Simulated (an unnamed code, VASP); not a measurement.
## One calculation of Co, two programs

```
Co
1.0
     2.42915    0.00000    0.00000
    -1.21457    2.10370    0.00000
     0.00000    0.00000    3.91882
Co
2
Cartesian
  0.0000 1.4025 0.9797
  1.2146 0.7012 2.9391
```

Alike in both runs: functional LDA; k mesh 21 × 21 × 12; occupations gaussian, width 0.1 eV; collinear spin.

The unnamed code relaxed the structure, and its values are those at the end. VASP's run is a single point on that final structure, the one shown.

```csv
,VASP,unnamed code
version,VASP 6.6.1,unnamed code
potentials or method,"VASP PAW LDA potentials, release 64 (Co)","scalar-relativistic, plane waves, PAW"
plane-wave cutoff (eV),520,420
valence electrons in the cell,18,34
```

|  | VASP | unnamed code | unnamed code less VASP |
| --- | --- | --- | --- |
| gap on the k mesh at the Fermi level (eV) | none | none | - |
| pressure (GPa) | -1.1 | 0.0 | +1.10 |
| net moment per atom (μB) | 1.50 | 1.52 | +0.021 |
| size of the moment on the site where the two differ most (μB) | 1.49 | 1.56 | +0.073 |

LDA's correlation is that of Perdew and Zunger in VASP and of Perdew and Wang (1992) in the unnamed code. Site moments also hang on the region over which each program counts them. A gap of «none» marks a metal or a gap that the smearing closes. VASP's potentials hold 18 valence electrons a cell and the unnamed code's 34, so a difference there can come from the potentials and not from the codes.

Run times:

- unnamed code: 48 s of wall time on 2 threads of an Intel Xeon Platinum 8259CL (Skylake/Cascade Lake), started by `dft run input.yaml --threads 2 --pin off --max-ram 5120MiB --backend cpu --events-out ev --progress --plain --runs-dir out`.

Each time is that of a single run on a host shared with other jobs, which can slow it. The unnamed code's time covers its whole relaxation, of 4 steps. The unnamed code was a development build. These times show the scale of the cost.
